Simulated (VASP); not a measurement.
Runs of VASP 6.6.1 on Tl2Pb. The structure is that of space group P6/mmm (No. 191), or close to it. The cells are those of the table. 

```tsv
task	cell	k mesh	cutoff (eV)	gap on the mesh (eV)	pressure (GPa)
single point	a = 5.681, b = 5.681, c = 3.413 Å, angles 90.0, 90.0, 120.0°, 3 atoms	6 × 6 × 6	520	none	(a)
single point	a = 5.134, b = 5.134, c = 3.611 Å, angles 90.0, 90.0, 120.0°, 3 atoms	6 × 6 × 6	520	none	7.1
relaxation of cell and atoms	relaxed from a = 5.134, b = 5.134, c = 3.611 Å, angles 90.0, 90.0, 120.0°, 3 atoms	6 × 6 × 6	600	none	-0.1
single point	a = 5.717, b = 5.717, c = 3.374 Å, angles 90.0, 90.0, 120.0°, 3 atoms	12 × 12 × 14	520	none	-0.1
```

Alike in all rows: level PBE; potentials or basis VASP PAW PBE potentials, release 64 (Tl_d, Pb_d); no spin polarisation; smearing gaussian 0.1 eV.

Task: Estimate the missing entries.

Result: (a) 0.0.

Caveats: spin-orbit coupling is left out, which moves the levels of the heavy elements; the stress differs along the axes, from 3 to 9 GPa (at least some runs).

A k mesh can miss the band edges, and the runs leave out spin-orbit coupling on Pb, Tl.

A gap of «none» marks levels without a gap at the run's occupations.

Wall-clock times with 3 atoms in the input: PBE single point (3 runs), 24 s to 3.6 min each; PBE cell relaxation, 3.2 min. They ran on one MPI rank of Intel Xeon 6975P-C (Granite Rapids). Launch command: `mpirun -np 1 vasp_std > vasp.out`. The times give a sense of scale, and aren't a controlled comparison. The hosts were shared with other jobs.
